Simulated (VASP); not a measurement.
In:

```
In
1.0
    -1.88253    1.88253    1.88253
     1.88253   -1.88253    1.88253
     1.88253    1.88253   -1.88253
In
1
Cartesian
  0.0000 0.0000 0.0000
```

This isn't the form of In at room conditions, which is tetragonal.

| Property | Result |
| --- | --- |
| Program | VASP 6.6.1 |
| Task | relaxation of cell and atoms |
| Functional | PBEsol-based global hybrid with 25 % exact exchange |
| Potentials or basis | VASP PAW PBE potentials, release 64 (In_d) |
| Cutoff | 600 eV |
| k mesh | 5 × 5 × 5 |
| Occupations | fermi-dirac, width 0.05 eV |
| Spin | no spin polarisation |

At the start: pressure -2.1 GPa; volume 26.69 Å³/atom.

Problem. Where does the relaxation end?

Solution. Over 3 steps the energy falls by 7.5 meV/atom and the volume is 25.53 Å³/atom (-4.3 %); space group Im-3m (No. 229, to 0.1 Å) before and after.

Step by step:
| step | energy change (eV) | largest force (eV/Å) | pressure (GPa) | volume (Å³) |
| --- | --- | --- | --- | --- |
| 1 | 0.0000 | 0.0000 | -2.09 | 26.69 |
| 2 | -0.0073 | 0.0000 | 0.28 | 25.37 |
| 3 | -0.0075 | 0.0000 | 0.06 | 25.53 |

Final structure:
```
In
1.0
    -1.85484    1.85484    1.85484
     1.85484   -1.85484    1.85484
     1.85484    1.85484   -1.85484
In
1
Direct
  0.00000 0.00000 0.00000
```

Caveat: the k points lie up to 0.48 Å⁻¹ apart in the final cell, too coarse for converged energies and pressures of a metal; the PAW data sets were made with another functional, which shifts forces and pressure a little.

Time and hardware: the VASP run behind this took 14 min on one MPI rank of Intel Xeon Platinum 8259CL (Skylake/Cascade Lake). The command was `mpirun -np 1 vasp_std > vasp.out`. The host was shared with other jobs, which can slow a run.
